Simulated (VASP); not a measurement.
# BiTe (I4mm) in VASP: a series of runs, part 2 of 2

VASP 6.6.1. Earlier steps stand in the parts before.

## Step 4: Single point, PBEsol (all Te atoms moved +0.037 Å, as atom 2 along Cartesian [0 1 0])

File INCAR:

```
PREC = Accurate
ENCUT = 520
EDIFF = 1E-7
ISMEAR = 0
SIGMA = 0.15
LREAL = False
LASPH = True
NELM = 80
ALGO = Normal
ISIF = 2
LWAVE = False
LCHARG = False
GGA = PS
NBANDS = 18
```

File KPOINTS:

```
Automatic mesh
0
Gamma
  14 14 14
```

File POSCAR:

```
BiTe
1.0
    0.0000000000      3.2350000000      3.2350000000
    3.2350000000      0.0000000000      3.2350000000
    3.2350000000      3.2350000000      0.0000000000
Bi Te
1 1
Direct
    0.0000000000      0.0000000000      0.0000000000
    0.5057959815      0.4942040185      0.5057959815
```

Potentials or basis: VASP PAW PBE potentials, release 64 (Bi_d, Te).

Command:

```
> cat potpaw_PBE.64/Bi_d/POTCAR potpaw_PBE.64/Te/POTCAR > POTCAR
> mpirun -np 1 vasp_std > vasp.out
```

OUTCAR:

```text
PREC = Accurate
   ENCUT = 520
   EDIFF = 1E-7
   ISMEAR = 0
   LREAL = False
   LASPH = True
   NELM = 80
   ISIF = 2
   GGA = PS

 ion  position               nearest neighbor table
   1  0.000  0.000  0.000-   2 3.20   2 3.24   2 3.24   2 3.24   2 3.24   2 3.27
   2  0.506  0.494  0.506-   1 3.20   1 3.24   1 3.24   1 3.24   1 3.24   1 3.27

  LATTYP: Found a face centered cubic cell.
 ALAT       =     6.4700000000

  Lattice vectors:

 A1 = (   0.0000000000,   3.2350000000,   3.2350000000)
 A2 = (   3.2350000000,   0.0000000000,   3.2350000000)
 A3 = (   3.2350000000,   3.2350000000,   0.0000000000)

Analysis of symmetry for initial positions (statically):
=====================================================================
 Subroutine PRICEL returns:
 Original cell was already a primitive cell.

 Routine SETGRP: Setting up the symmetry group for a
 face centered cubic supercell.

 Subroutine GETGRP returns: Found  8 space group operations
 (whereof  8 operations were pure point group operations)
 out of a pool of 48 trial point group operations.

The static configuration has the point symmetry C_4v.

Analysis of symmetry for dynamics (positions and initial velocities):
=====================================================================
 Subroutine PRICEL returns:
 Original cell was already a primitive cell.

 Routine SETGRP: Setting up the symmetry group for a
 face centered cubic supercell.

 Subroutine GETGRP returns: Found  8 space group operations
 (whereof  8 operations were pure point group operations)
 out of a pool of 48 trial point group operations.

The dynamic configuration has the point symmetry C_4v.

 Subroutine INISYM returns: Found  8 space group operations
 (whereof  8 operations are pure point group operations),
 and found     1 'primitive' translations

----------------------------------------------------------------------------------------

                                     Primitive cell

  volume of cell :      67.7100

  direct lattice vectors                    reciprocal lattice vectors
     0.000000000  3.235000000  3.235000000    -0.154559505  0.154559505  0.154559505
     3.235000000  0.000000000  3.235000000     0.154559505 -0.154559505  0.154559505
     3.235000000  3.235000000  0.000000000     0.154559505  0.154559505 -0.154559505

  length of vectors
     4.574980874  4.574980874  4.574980874     0.267704916  0.267704916  0.267704916

  position of ions in fractional coordinates (direct lattice)
     0.000000000  0.000000000  0.000000000
     0.505795982  0.494204018  0.505795982

  ion indices of the primitive-cell ions
   primitive index   ion index
                 1           1
                 2           2

----------------------------------------------------------------------------------------

 KPOINTS: Automatic mesh

Automatic generation of k-mesh.
 Grid dimensions read from file:
 generate k-points for:   14   14   14

 Generating k-lattice:

  Cartesian coordinates                     Fractional coordinates (reciprocal lattice)
    -0.011039965  0.011039965  0.011039965     0.071428571  0.000000000  0.000000000
     0.011039965 -0.011039965  0.011039965     0.000000000  0.071428571  0.000000000
     0.011039965  0.011039965 -0.011039965     0.000000000  0.000000000  0.071428571

  Length of vectors
     0.019121780  0.019121780  0.019121780

  Shift w.r.t. Gamma in fractional coordinates (k-lattice)
     0.000000000  0.000000000  0.000000000

 Subroutine IBZKPT returns following result:
 ===========================================

 Found    244 irreducible k-points:

 Following reciprocal coordinates:
            Coordinates               Weight
  0.000000  0.000000  0.000000      1.000000
  0.071429  0.000000  0.000000      8.000000
  0.142857  0.000000  0.000000      8.000000
  0.214286  0.000000  0.000000      8.000000
  0.285714  0.000000  0.000000      8.000000
  0.357143  0.000000  0.000000      8.000000
[... 16 lines left out ...]
 -0.428571  0.071429  0.000000     16.000000
  0.071429  0.000000 -0.428571      8.000000
 [... further k-points ...]
   k-points           NKPTS =    244   k-points in BZ     NKDIM =    244   number of bands    NBANDS=     18
   number of dos      NEDOS =    301   number of ions     NIONS =      2
   total plane-waves  NPLWV =  46656
   dimension x,y,z NGX =    36 NGY =   36 NGZ =   36
   dimension x,y,z NGXF=    72 NGYF=   72 NGZF=   72
   ions per type =               1   1
   NGX,Y,Z   is equivalent  to a cutoff of  13.08, 13.08, 13.08 a.u.
   NGXF,Y,Z  is equivalent  to a cutoff of  26.16, 26.16, 26.16 a.u.
 SYSTEM =  unknown system
   PREC   = accura    normal or accurate (medium, high low for compatibility)
   ISTART =      0    job   : 0-new  1-cont  2-samecut
   ICHARG =      2    charge: 1-file 2-atom 10-const
   ISPIN  =      1    spin polarized calculation?
   LNONCOLLINEAR =      F non collinear calculations
   LSORBIT =      F    spin-orbit coupling
   LASPH  =      T    aspherical Exc in radial PAW
   ENCUT  =  520.0 eV  38.22 Ry    6.18 a.u.   8.51  8.51  8.51*2*pi/ulx,y,z
   NELM   =     80;   NELMIN=  2; NELMDL= -5     # of ELM steps
   EDIFF  = 0.1E-06   stopping-criterion for ELM
   LREAL  =      F    real-space projection
   EDIFFG = 0.1E-05   stopping-criterion for IOM
   NSW    =      0    number of steps for IOM
   IBRION =     -1    ionic relax: 0-MD 1-quasi-New 2-CG
   NFREE  =      0    steps in history (QN), initial steepest desc. (CG)
   ISIF   =      2    stress and relaxation
   ISYM   =      2    0-nonsym 1-usesym 2-fastsym
   POTIM  = 0.5000    time-step for ionic-motion
   TEBEG  =    0.0;   TEEND  =   0.0 temperature during run
   PSTRESS=    0.0 pullay stress
   NELECT =      21.0000    total number of electrons
   NUPDOWN=      -1.0000    fix difference up-down
   EMIN   =  10.00;   EMAX   =-10.00  energy-range for DOS
   EFERMI =   0.00;   METHOD = LEGACY
   ISMEAR =     0;   SIGMA  =   0.15  broadening in eV -4-tet -1-fermi 0-gaus
   EFERMI_NEDOS =   21; number of points for ismear=-14 and -15
   IALGO  =     38    algorithm
   IMIX   =      4    mixing-type and parameters
     AMIX     =   0.40;   BMIX     =  1.00
     AMIX_MAG =   1.60;   BMIX_MAG =  1.00
  volume/ion in A,a.u.               =      33.86       228.46
  Fermi-wavevector in a.u.,A,eV,Ry     =   1.108146  2.094092 16.707785  1.227988
  Thomas-Fermi vector in A             =   2.244669
   LORBIT       =      0    0 simple, 1 ext, 2 COOP (PROOUT), +10 PAW based schemes
   GGA     = PS    functional components
   LHFCALC =     F    Hartree Fock is set to
   AEXX    =    0.0000 exact exchange contribution
   IVDW    =     0    specifies the selected vdW correction
   LEPSILON=     F    determine dielectric tensor
   LRPA    =     F    only Hartree local field effects (RPA)
 non-spin polarized calculation
 Gauss-broadening in eV      SIGMA  =   0.15
  energy-cutoff  :      520.00
  volume of cell :       67.71
 maximum number of plane-waves:      1845
 NGX is ok and might be reduce to    36

 number of electron      21.0000000 magnetization

 Free energy of the ion-electron system (eV)
  ---------------------------------------------------
  ext. energy  EPLUGINS =         0.00000000
  ---------------------------------------------------
  free energy    TOTEN  =        -7.98064943 eV

  energy without entropy =       -7.96447727  energy(sigma->0) =       -7.97256335

 E-fermi :   6.4938     XC(G=0):  -9.5933

 val. band max:        6.4934106722   @ k =  -0.4286   0.1429   0.0000
 cond. band min:       6.5261779756   @ k =   0.5000   0.0714   0.0000
 fundamental gap:      0.0327673034
 Fermi energy:         6.4937680369

 k-point     1 :       0.0000    0.0000    0.0000
  band No.  band energies     occupation
      1     -16.5713      2.00000
      2     -16.5704      2.00000
      3     -16.5664      2.00000
      4     -16.5664      2.00000
      5     -16.5659      2.00000
      6      -7.0462      2.00000
[... 10 lines left out ...]
     17      12.4795      0.00000
     18      12.9247      0.00000

 k-point     2 :       0.0714    0.0000    0.0000
  band No.  band energies     occupation
      1     -16.5714      2.00000
      2     -16.5705      2.00000
      3     -16.5663      2.00000
      4     -16.5661      2.00000
      5     -16.5656      2.00000
      6      -7.0005      2.00000
[... 10 lines left out ...]
     17      12.8121      0.00000
     18      13.3091      0.00000
[... 442 lines left out ...]
 k-point    24 :       0.0714    0.0000   -0.4286
  band No.  band energies     occupation
      1     -16.5758      2.00000
      2     -16.5747      2.00000
      3     -16.5642      2.00000
      4     -16.5596      2.00000
      5     -16.5593      2.00000
      6      -5.2982      2.00000
[... 10 lines left out ...]
     17      15.1180      0.00000
     18      16.0959      0.00000

 [... further k-points ...]
[... 5 lines left out ...]
  --------------------------------------------------------------------------------------
  -------------------------------------------------------------------------------------
  Total       -0.7258770     -0.7115637     -0.7258770      0.0000000      0.0000000      0.0000000
  in kB      -17.1759491    -16.8372637    -17.1759491      0.0000000      0.0000000      0.0000000
  external PRESSURE =     -17.0630540 kB  Pullay stress =       0.0000000 kB

 VOLUME and BASIS-vectors are now :
 -----------------------------------------------------------------------------
  energy-cutoff  :      520.00
  volume of cell :       67.71
      direct lattice vectors                 reciprocal lattice vectors
     0.000000000  3.235000000  3.235000000    -0.154559505  0.154559505  0.154559505
     3.235000000  0.000000000  3.235000000     0.154559505 -0.154559505  0.154559505
     3.235000000  3.235000000  0.000000000     0.154559505  0.154559505 -0.154559505

 POSITION                                       TOTAL-FORCE (eV/Angst)
 -----------------------------------------------------------------------------------
      0.00000      0.00000      0.00000         0.000000      0.085511      0.000000
      3.23500      3.27250      3.23500         0.000000     -0.085511      0.000000
 -----------------------------------------------------------------------------------
    total drift:                               -0.000000     -0.000064     -0.000000

  FREE ENERGIE OF THE ION-ELECTRON SYSTEM (eV)
  ---------------------------------------------------
  free  energy   TOTEN  =        -7.9806494262 eV

  energy  without entropy=       -7.9644772655  energy(sigma->0) =       -7.97256335
```

OSZICAR:

```text
N       E                     dE             d eps       ncg     rms          rms(c)
DAV:   1     0.157626098055E+03    0.15763E+03   -0.98590E+03  8794   0.112E+03
DAV:   2     0.396420969590E+01   -0.15366E+03   -0.14965E+03  9422   0.305E+02
DAV:   3    -0.766846161663E+01   -0.11633E+02   -0.11500E+02 10844   0.884E+01
DAV:   4    -0.799480707352E+01   -0.32635E+00   -0.32555E+00 10746   0.158E+01
DAV:   5    -0.800862668173E+01   -0.13820E-01   -0.13819E-01 12300   0.309E+00    0.661E+00
DAV:   6    -0.798033455842E+01    0.28292E-01   -0.83927E-02 12582   0.194E+00    0.408E+00
DAV:   7    -0.798114047316E+01   -0.80591E-03   -0.23958E-02 10198   0.901E-01    0.491E-01
DAV:   8    -0.798059564974E+01    0.54482E-03   -0.41355E-03 11282   0.464E-01    0.951E-02
DAV:   9    -0.798065023605E+01   -0.54586E-04   -0.38059E-04  9818   0.121E-01    0.353E-02
DAV:  10    -0.798065107417E+01   -0.83812E-06   -0.13954E-05 11994   0.209E-02    0.261E-02
DAV:  11    -0.798064989251E+01    0.11817E-05   -0.27227E-06 11136   0.895E-03    0.626E-03
DAV:  12    -0.798064928217E+01    0.61033E-06   -0.48177E-07 10524   0.608E-03    0.132E-03
DAV:  13    -0.798064939492E+01   -0.11275E-06   -0.53892E-08  5162   0.119E-03    0.632E-04
DAV:  14    -0.798064942618E+01   -0.31259E-07   -0.55078E-09  4974   0.528E-04
   1 F= -.79806494E+01 E0= -.79725633E+01  d E =-.161722E-01
```

stdout:

```text
POSCAR found type information on POSCAR BiTe
 POSCAR found :  2 types and       2 ions
 scaLAPACK will be used
 -----------------------------------------------------------------------------
|                                                                             |
|                                                                             |
|     You enforced a specific xc type in the INCAR file but a different       |
|     I HOPE YOU KNOW WHAT YOU ARE DOING!                                     |
|                                                                             |
 -----------------------------------------------------------------------------

 LDA part: xc-table for (Slater+PW92), standard interpolation
 POSCAR, INCAR and KPOINTS ok, starting setup
 FFT: planning ... GRIDC
 FFT: planning ... GRID_SOFT
 FFT: planning ... GRID
 WAVECAR not read
 entering main loop
```

It took 3.6 min on 1 thread of Intel Xeon Platinum 8259CL at 2.50GHz (Skylake/Cascade Lake), shared host; peak memory 0.43 GiB.

Results:

| Quantity | Value |
| --- | --- |
| Free energy | -7.9806 eV |
| Pressure | -1.7 GPa |
| Largest force | 0.086 eV/Å |
| Band gap on the k mesh | zero (an odd number of electrons rules out a gap without spin polarisation) |

Forces in eV/Å, atoms in the order of the input:
```
Bi   0.000  0.086  0.000
Te   0.000 -0.086  0.000
```

Caveat: the cell differs from its parent crystal (all Te atoms moved +0.037 Å, as atom 2 along Cartesian [0 1 0]); the PAW data sets were made with another functional, which shifts forces and pressure a little; spin-orbit coupling is left out, which moves the levels of the heavy elements; an odd number of electrons without spin polarisation forces a metal; a magnetic or distorted state may lie lower.

## Step 5: Overview

```tsv
cell	gap on the mesh (eV)	pressure (GPa)	largest force (eV/Å)
as given, atomic positions A	none	-1.6	0.17
as given, atomic positions B	none	-1.5	0.27
as given, atomic positions C	none	-1.7	0.09
```

Alike in all rows: task single point; level PBEsol; potentials or basis VASP PAW PBE potentials, release 64 (Bi_d, Te); no spin polarisation; k mesh 14 × 14 × 14; cutoff (eV) 520; smearing gaussian 0.15 eV.

Caveats: the PAW data sets were made with another functional, which shifts forces and pressure a little; spin-orbit coupling is left out, which moves the levels of the heavy elements; an odd number of electrons without spin polarisation forces a metal; a magnetic or distorted state may lie lower.

Total energies depend on the potentials used, so only differences within one code and one set of settings carry meaning.

The gap in the log of VASP goes by the Fermi energy; the results here count the filled bands.